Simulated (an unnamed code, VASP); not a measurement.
ScGa3N2 in VASP and in the unnamed code

```
CELL_PARAMETERS angstrom
3.18468 0.00000 0.00000
-1.59234 2.75802 0.00000
0.00000 0.00000 9.07391
ATOMIC_POSITIONS crystal
Sc 0.00000 0.00000 0.00000
Ga 0.00000 0.00000 0.50000
Ga 0.66667 0.33333 0.27430
Ga 0.33333 0.66667 0.72570
N 0.33333 0.66667 0.14149
N 0.66667 0.33333 0.85851
```

Change from the starting cell: species swapped into the Li3LaP2 type (P-3m1, No. 164).

Alike in both runs: functional PBE; k mesh 6 × 6 × 2; occupations gaussian, width 0.1 eV; no spin polarisation.

The unnamed code relaxed the structure, and its values are those at the end. VASP's run is a single point on that final structure, the one shown.

|  | VASP | unnamed code |
| --- | --- | --- |
| version | VASP 6.6.1 | unnamed code |
| potentials or method | VASP PAW PBE potentials, release 64 (Sc_sv, Ga_d, N) | scalar-relativistic, plane waves, PAW |
| plane-wave cutoff (eV) | 600 | 420 |
| valence electrons in the cell | 60 | 60 |

|  | VASP | unnamed code | unnamed code less VASP |
| --- | --- | --- | --- |
| gap on the k mesh at the Fermi level (eV) | none | none | - |
| pressure (GPa) | 0.4 | 0.1 | -0.36 |
| rms of the force components (eV/Å) | 0.014 | 0.000 | -0.0132 |

A gap of «none» marks a metal or a gap that the smearing closes.

The k mesh is coarse, so the values compare programs but aren't converged.

How long it took:

- unnamed code: 34 s of wall time on 1 thread of an Arm Neoverse N1, started by `dft run input.yaml --threads 1 --pin off --max-ram 2560MiB --backend cpu --events-out ev --progress --plain --runs-dir out`.

Each run was timed once on a shared host, so it is rough. The unnamed code's time covers its whole relaxation, of 6 steps. The unnamed code was a development build.
